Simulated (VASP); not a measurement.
# Zr5MoSeS (an interface model) in VASP: single point with r2SCAN+rVV10

Aim: the single point of Zr5MoSeS (an interface model) with r2SCAN+rVV10.

All numbers are computed with VASP 6.6.1; they aren't measurements. Logs are shortened: lines on timing, memory, paths and dates and some standing lists are left out, and cuts for length are marked.

## (1) The cell of the first run

The cell holds layers of an interface, 8 atoms: a = 3.237 Å, b = 3.237 Å, c = 30.432 Å, α = 90.00°, β = 90.00°, γ = 120.00°.

## (2) Single point, r2SCAN+rVV10

The input, POSCAR:

```
Zr5MoSeS
1.0
    3.2367212642      0.0000000000      0.0000000000
   -1.6183606321      2.8030828398      0.0000000000
    0.0000000000      0.0000000000     30.4321072351
Zr S Mo Se
5 1 1 1
Direct
    0.3333333333      0.6666666667      0.2300202200
    0.6666666667      0.3333333333      0.3089793635
    0.3333333333      0.6666666667      0.3950997886
    0.6666666667      0.3333333333      0.4786953099
    0.3333333333      0.6666666667      0.5632114025
    0.6666666667      0.3333333333      0.6219301464
    0.3333333333      0.6666666667      0.6764524384
    0.6666666667      0.3333333333      0.7314494304
```

The input, INCAR.step1:

```
SYSTEM = Zr5MoSeS
  PREC = Accurate
  ENCUT = 440
  ISMEAR = 1
  SIGMA = 0.1
  LREAL = .False.
  LASPH = .True.
  NELM = 120
  LDIPOL = .True.
  IDIPOL = 3
  DIPOL = 0.5 0.5 0.501
  NBANDS = 53
  GGA = PE
  ALGO = Normal
  EDIFF = 1E-5
  LWAVE = .True.
  LCHARG = .False.
  GGA_COMPAT = .False.
  NELMDL = -8
```

The input, INCAR.step2:

```
SYSTEM = Zr5MoSeS
  PREC = Accurate
  ENCUT = 440
  EDIFF = 1E-6
  ISMEAR = 1
  SIGMA = 0.1
  LREAL = .False.
  LASPH = .True.
  NELM = 120
  ALGO = Normal
  ISIF = 2
  LWAVE = .False.
  LCHARG = .False.
  LDIPOL = .True.
  IDIPOL = 3
  DIPOL = 0.5 0.5 0.501
  METAGGA = R2SCAN
  LMIXTAU = .True.
  LUSE_VDW = .True.
  IVDW_NL = 2
  BPARAM = 11.95
  CPARAM = 0.0093
  NBANDS = 53
  ISTART = 1
  GGA_COMPAT = .False.
```

The input, KPOINTS:

```
regular mesh
0
Gamma
  10 10 1
  0 0 0
```

Potentials or basis: VASP PAW PBE potentials, release 64 (Zr_sv, S, Mo_sv, Se).

On the command line:

```bash
cat potpaw_PBE.64/Zr_sv/POTCAR potpaw_PBE.64/S/POTCAR potpaw_PBE.64/Mo_sv/POTCAR potpaw_PBE.64/Se/POTCAR > POTCAR
cp INCAR.step1 INCAR
mpirun -np 1 vasp_std > vasp.out
cp INCAR.step2 INCAR
mpirun -np 1 vasp_std > vasp.out
```

OUTCAR:

```text
SYSTEM = Zr5MoSeS
   PREC = Accurate
   ENCUT = 440
   EDIFF = 1E-6
   ISMEAR = 1
   LREAL = .False.
   LASPH = .True.
   NELM = 120
   ISIF = 2
   METAGGA = R2SCAN
   IVDW_NL = 2
   BPARAM = 11.95
   ISTART = 1

 ion  position               nearest neighbor table
   1  0.333  0.667  0.230-   2 3.04   2 3.04   2 3.04
   2  0.667  0.333  0.309-   1 3.04   1 3.04   1 3.04   3 3.22   3 3.22   3 3.22
   3  0.333  0.667  0.395-   4 3.16   4 3.16   4 3.16   2 3.22   2 3.22   2 3.22
   4  0.667  0.333  0.479-   3 3.16   3 3.16   3 3.16   5 3.18   5 3.18   5 3.18
   5  0.333  0.667  0.563-   6 2.59   6 2.59   6 2.59   4 3.18   4 3.18   4 3.18   7 3.45
   6  0.667  0.333  0.622-   7 2.50   7 2.50   7 2.50   5 2.59   5 2.59   5 2.59
   7  0.333  0.667  0.676-   6 2.50   6 2.50   6 2.50   8 2.51   8 2.51   8 2.51   5 3.45
   8  0.667  0.333  0.731-   7 2.51   7 2.51   7 2.51

  LATTYP: Found a hexagonal cell.
 ALAT       =     3.2367212642
 C/A-ratio  =     9.4021402373

  Lattice vectors:

 A1 = (   3.2367212642,   0.0000000000,   0.0000000000)
 A2 = (  -1.6183606321,   2.8030828398,   0.0000000000)
 A3 = (   0.0000000000,   0.0000000000,  30.4321072351)

Analysis of symmetry for initial positions (statically):
=====================================================================
 Subroutine PRICEL returns:
 Original cell was already a primitive cell.

 Routine SETGRP: Setting up the symmetry group for a
 hexagonal supercell.

 Subroutine GETGRP returns: Found  6 space group operations
 (whereof  6 operations were pure point group operations)
 out of a pool of 24 trial point group operations.

The static configuration has the point symmetry C_3v.

Analysis of symmetry for dynamics (positions and initial velocities):
=====================================================================
 Subroutine PRICEL returns:
 Original cell was already a primitive cell.

 Routine SETGRP: Setting up the symmetry group for a
 hexagonal supercell.

 Subroutine GETGRP returns: Found  6 space group operations
 (whereof  6 operations were pure point group operations)
 out of a pool of 24 trial point group operations.

The dynamic configuration has the point symmetry C_3v.

 Subroutine INISYM returns: Found  6 space group operations
 (whereof  6 operations are pure point group operations),
 and found     1 'primitive' translations

----------------------------------------------------------------------------------------

                                     Primitive cell

  volume of cell :     276.1044

  direct lattice vectors                    reciprocal lattice vectors
     3.236721264  0.000000000  0.000000000     0.308954624  0.178375035  0.000000000
    -1.618360632  2.803082840  0.000000000     0.000000000  0.356750070  0.000000000
     0.000000000  0.000000000 30.432107235     0.000000000  0.000000000  0.032860031

  length of vectors
     3.236721264  3.236721264 30.432107235     0.356750070  0.356750070  0.032860031

  position of ions in fractional coordinates (direct lattice)
     0.333333333  0.666666667  0.230020220
     0.666666667  0.333333333  0.308979364
     0.333333333  0.666666667  0.395099789
     0.666666667  0.333333333  0.478695310
     0.333333333  0.666666667  0.563211403
     0.666666667  0.333333333  0.621930146
     0.333333333  0.666666667  0.676452438
     0.666666667  0.333333333  0.731449430

  ion indices of the primitive-cell ions
   primitive index   ion index
                 1           1
                 2           2
                 3           3
                 4           4
                 5           5
                 6           6
                 7           7
                 8           8

----------------------------------------------------------------------------------------

 KPOINTS: regular mesh

Automatic generation of k-mesh.
 Grid dimensions read from file:
 generate k-points for:   10   10    1

 Generating k-lattice:

  Cartesian coordinates                     Fractional coordinates (reciprocal lattice)
     0.030895462  0.017837504  0.000000000     0.100000000  0.000000000  0.000000000
     0.000000000  0.035675007  0.000000000     0.000000000  0.100000000  0.000000000
     0.000000000  0.000000000  0.032860031     0.000000000  0.000000000  1.000000000

  Length of vectors
     0.035675007  0.035675007  0.032860031

  Shift w.r.t. Gamma in fractional coordinates (k-lattice)
     0.000000000  0.000000000  0.000000000

 Subroutine IBZKPT returns following result:
 ===========================================

 Found     14 irreducible k-points:

 Following reciprocal coordinates:
            Coordinates               Weight
  0.000000  0.000000  0.000000      1.000000
  0.100000 -0.000000  0.000000      6.000000
  0.200000 -0.000000  0.000000      6.000000
  0.300000 -0.000000  0.000000      6.000000
  0.400000 -0.000000  0.000000      6.000000
  0.500000 -0.000000  0.000000      3.000000
  0.100000  0.100000  0.000000      6.000000
  0.200000  0.100000  0.000000     12.000000
  0.300000  0.100000  0.000000     12.000000
  0.400000  0.100000  0.000000     12.000000
  0.200000  0.200000  0.000000      6.000000
  0.300000  0.200000  0.000000     12.000000
  0.400000  0.200000  0.000000      6.000000
  0.300000  0.300000  0.000000      6.000000
   k-points           NKPTS =     14   k-points in BZ     NKDIM =     14   number of bands    NBANDS=     53
   number of dos      NEDOS =    301   number of ions     NIONS =      8
   total plane-waves  NPLWV = 120960
   dimension x,y,z NGX =    24 NGY =   24 NGZ =  210
   dimension x,y,z NGXF=    48 NGYF=   48 NGZF=  420
   ions per type =               5   1   1   1
   NGX,Y,Z   is equivalent  to a cutoff of  12.33, 12.33, 11.47 a.u.
   NGXF,Y,Z  is equivalent  to a cutoff of  24.65, 24.65, 22.94 a.u.
 SYSTEM =  Zr5MoSeS
   PREC   = accura    normal or accurate (medium, high low for compatibility)
   ISTART =      1    job   : 0-new  1-cont  2-samecut
   ICHARG =      0    charge: 1-file 2-atom 10-const
   ISPIN  =      1    spin polarized calculation?
   LNONCOLLINEAR =      F non collinear calculations
   LSORBIT =      F    spin-orbit coupling
   LASPH  =      T    aspherical Exc in radial PAW
   ENCUT  =  440.0 eV  32.34 Ry    5.69 a.u.   5.54  5.54 52.05*2*pi/ulx,y,z
   NELM   =    120;   NELMIN=  2; NELMDL=  0     # of ELM steps
   EDIFF  = 0.1E-05   stopping-criterion for ELM
   LREAL  =      F    real-space projection
   EDIFFG = 0.1E-04   stopping-criterion for IOM
   NSW    =      0    number of steps for IOM
   IBRION =     -1    ionic relax: 0-MD 1-quasi-New 2-CG
   NFREE  =      0    steps in history (QN), initial steepest desc. (CG)
   ISIF   =      2    stress and relaxation
   ISYM   =      2    0-nonsym 1-usesym 2-fastsym
   POTIM  = 0.5000    time-step for ionic-motion
   TEBEG  =    0.0;   TEEND  =   0.0 temperature during run
   PSTRESS=    0.0 pullay stress
   NELECT =      86.0000    total number of electrons
   NUPDOWN=      -1.0000    fix difference up-down
   EMIN   =  10.00;   EMAX   =-10.00  energy-range for DOS
   EFERMI =   0.00;   METHOD = LEGACY
   ISMEAR =     1;   SIGMA  =   0.10  broadening in eV -4-tet -1-fermi 0-gaus
   EFERMI_NEDOS =   21; number of points for ismear=-14 and -15
   IALGO  =     38    algorithm
   IMIX   =      4    mixing-type and parameters
     AMIX     =   0.40;   BMIX     =  1.00
     AMIX_MAG =   1.60;   BMIX_MAG =  1.00
  volume/ion in A,a.u.               =      34.51       232.91
  Fermi-wavevector in a.u.,A,eV,Ry     =   1.109728  2.097082 16.755525  1.231496
  Thomas-Fermi vector in A             =   2.246271
   LORBIT       =      0    0 simple, 1 ext, 2 COOP (PROOUT), +10 PAW based schemes
   METAGGA = R2SCAN    functional components
   LHFCALC =     F    Hartree Fock is set to
   AEXX    =    0.0000 exact exchange contribution
   IVDW_NL    =     2    kernel type
   BPARAM     =11.9500
   IVDW    =     0    specifies the selected vdW correction
   LEPSILON=     F    determine dielectric tensor
   LRPA    =     F    only Hartree local field effects (RPA)
 non-spin polarized calculation
 Methfessel and Paxton  Order N= 1 SIGMA  =   0.10
  energy-cutoff  :      440.00
  volume of cell :      276.10
 maximum number of plane-waves:      5877
 NGX is ok and might be reduce to    24
   NGX = 11   NGY = 11   NGZ =105

 dipolmoment           0.000000      0.000000      0.003942 electrons x Angstroem

 number of electron      85.9999999 magnetization

 dipolmoment           0.000000      0.000000     -0.006110 electrons x Angstroem

 Free energy of the ion-electron system (eV)
  ---------------------------------------------------
  ext. energy  EPLUGINS =         0.00000000
  ---------------------------------------------------
  free energy    TOTEN  =      -162.35397175 eV

  energy without entropy =     -162.35467981  energy(sigma->0) =     -162.35420777

 E-fermi :   3.8400     XC(G=0):  -7.6872

 val. band max:        3.8335374696   @ k =   0.2000  -0.0000   0.0000
 cond. band min:       3.8547155060   @ k =   0.4000   0.2000   0.0000
 fundamental gap:      0.0211780364
 Fermi energy:         3.8400383922

 k-point     1 :       0.0000    0.0000    0.0000
  band No.  band energies     occupation
      1     -60.0738      2.00000
      2     -46.8411      2.00000
      3     -46.6761      2.00000
      4     -46.6164      2.00000
      5     -46.5205      2.00000
      6     -46.4690      2.00000
[... 45 lines left out ...]
     52       5.3052     -0.00000
     53       5.3052     -0.00000

 k-point     2 :       0.1000   -0.0000    0.0000
  band No.  band energies     occupation
      1     -60.0706      2.00000
      2     -46.8315      2.00000
      3     -46.6657      2.00000
      4     -46.6066      2.00000
      5     -46.5136      2.00000
      6     -46.4627      2.00000
[... 664 lines left out ...]
 k-point    14 :       0.3000    0.3000    0.0000
  band No.  band energies     occupation
      1     -60.0368      2.00000
      2     -46.7279      2.00000
      3     -46.5545      2.00000
      4     -46.4885      2.00000
      5     -46.4527      2.00000
      6     -46.3962      2.00000
[... 45 lines left out ...]
     52       5.7910     -0.00000
     53       6.4106      0.00000

------------------------ aborting loop because EDIFF is reached ----------------------------------------

 vacuum level on the upper side and lower side of the slab       (xc-potential included)         0.001         0.115

  FORCE on cell =-STRESS in cart. coord.  units (eV):
  Direction    XX          YY          ZZ          XY          YZ          ZX
  --------------------------------------------------------------------------------------
  -------------------------------------------------------------------------------------
  Total        1.7521350      1.7521350      0.4670388     -0.0000000      0.0000000     -0.0000000
  in kB       10.1672826     10.1672826      2.7101312     -0.0000000      0.0000000     -0.0000000
  external PRESSURE =       7.6815655 kB  Pullay stress =       0.0000000 kB

 VOLUME and BASIS-vectors are now :
 -----------------------------------------------------------------------------
  energy-cutoff  :      440.00
  volume of cell :      276.10
      direct lattice vectors                 reciprocal lattice vectors
     3.236721264  0.000000000  0.000000000     0.308954624  0.178375035  0.000000000
    -1.618360632  2.803082840  0.000000000     0.000000000  0.356750070  0.000000000
     0.000000000  0.000000000 30.432107235     0.000000000  0.000000000  0.032860031

 POSITION                                       TOTAL-FORCE (eV/Angst)
 -----------------------------------------------------------------------------------
     -0.00000      1.86872      7.00000        -0.000000      0.000000     -0.027641
      1.61836      0.93436      9.40289        -0.000000     -0.000000      0.001267
     -0.00000      1.86872     12.02372         0.000000      0.000000     -0.038642
      1.61836      0.93436     14.56771         0.000000     -0.000000      0.036658
     -0.00000      1.86872     17.13971         0.000000     -0.000000      0.001745
      1.61836      0.93436     18.92664        -0.000000      0.000000     -0.001439
     -0.00000      1.86872     20.58587         0.000000      0.000000     -0.039575
      1.61836      0.93436     22.25955        -0.000000      0.000000      0.067627
 -----------------------------------------------------------------------------------
    total drift:                                0.000001     -0.000001      0.000305

  FREE ENERGIE OF THE ION-ELECTRON SYSTEM (eV)
  ---------------------------------------------------
  free  energy   TOTEN  =      -162.3539717509 eV

  energy  without entropy=     -162.3546798106  energy(sigma->0) =     -162.35420777

 vacuum level on the upper side and lower side of the slab         8.111         8.200
```

It took 69 min on 1 thread of Oxide Virtual Turin-like, shared host; peak memory 0.88 GiB.

What came out:

```
Free energy            : -162.3540 eV
Largest force          : 0.068 eV/Å
Band gap on the k mesh : zero (bands 43 and 44 overlap by 1.11 eV)
```

Forces on the atoms (eV/Å):
```
Zr   0.000  0.000 -0.028
Zr   0.000  0.000  0.001
Zr   0.000  0.000 -0.039
Zr   0.000  0.000  0.037
Zr   0.000  0.000  0.002
S    0.000  0.000 -0.001
Mo   0.000  0.000 -0.040
Se   0.000  0.000  0.068
```

Levels at points of the mesh, in eV from the Fermi level:
```csv
k point,band 41,band 42,band 43,band 44,band 45,band 46
"(0.00, 0.00, 0.00)",-0.16,0.32,0.57,0.83,0.83,0.87
"(0.50, 0.00, 0.00)",-0.98,-0.73,0.46,0.73,0.92,1.07
```

Caveat: the PAW data sets were made with another functional, which shifts forces and pressure a little.

The gap in the log of VASP goes by the Fermi energy; the results here count the filled bands.